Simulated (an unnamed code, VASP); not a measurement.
## Two plane-wave programs on MgO

Contents of POSCAR:

```
MgO
1.0
    2.9639079814      0.0000000000      0.0000000000
   -1.4819534863      2.5668197851      0.0000000000
    0.0000000000      0.0000000000      2.7032907320
Mg O
1 1
Direct
    0.0000000000      0.0000000000      0.0000000000
    0.3333333333      0.6666666667      0.5000000000
```

INCAR.step1

```
  PREC = Accurate
  ENCUT = 920
  ISMEAR = 0
  SIGMA = 0.01
  LREAL = F
  LASPH = T
  NELM = 120
  NBANDS = 15
  GGA = PE
  ALGO = Normal
  EDIFF = 1E-5
  LWAVE = T
  LCHARG = F
  GGA_COMPAT = F
```

INCAR.step2

```
  PREC = Accurate
  ENCUT = 920
  EDIFF = 1E-6
  ISMEAR = 0
  SIGMA = 0.01
  LREAL = F
  LASPH = T
  NELM = 120
  ALGO = Normal
  ISIF = 2
  LWAVE = F
  LCHARG = F
  METAGGA = R2SCAN
  LMIXTAU = T
  NBANDS = 15
  ISTART = 1
  GGA_COMPAT = F
```

File KPOINTS:

```
regular mesh
0
Gamma
  12 12 8
```

Input for the unnamed code:

```yaml
crystal:
  lattice:
    - [2.9639079814330573, 0.0, 0.0]
    - [-1.4819534863110153, 2.5668197851091783, 0.0]
    - [0.0, 0.0, 2.703290731988143]
  atoms:
    - { symbol: Mg, position: [0.0, 0.0, 0.0] }
    - { symbol: O, position: [0.3333333333333333, 0.6666666666666666, 0.5] }
basis:
  ecutwfc: 550.0
kpoints:
  mp_grid:
    grid: [12, 12, 8]
hamiltonian:
  xc: r2scan
  pseudopotentials:
    kind: paw
scf:
  occupations:
    method: fixed
output:
  stress: true
```

Alike in both runs: task single point; functional r2SCAN; k mesh 12 × 12 × 8; no spin polarisation.

|  | VASP | unnamed code |
| --- | --- | --- |
| version | VASP 6.6.1 | unnamed code |
| potentials or method | VASP PAW PBE potentials, release 64 (Mg_sv, O), cutoff 920 eV | plane waves, PAW |
| occupations | gaussian, width 0.01 eV | fixed |
| valence electrons in the cell | 16 | 16 |

|  | VASP | unnamed code | unnamed code less VASP |
| --- | --- | --- | --- |
| pressure (GPa) | -8.3 | -8.5 | -0.26 |
| traceless stress, the component that is largest in VASP (GPa) | -1.10 | -1.11 | -0.007 |

VASP's potentials were made for PBE, not for r2SCAN.
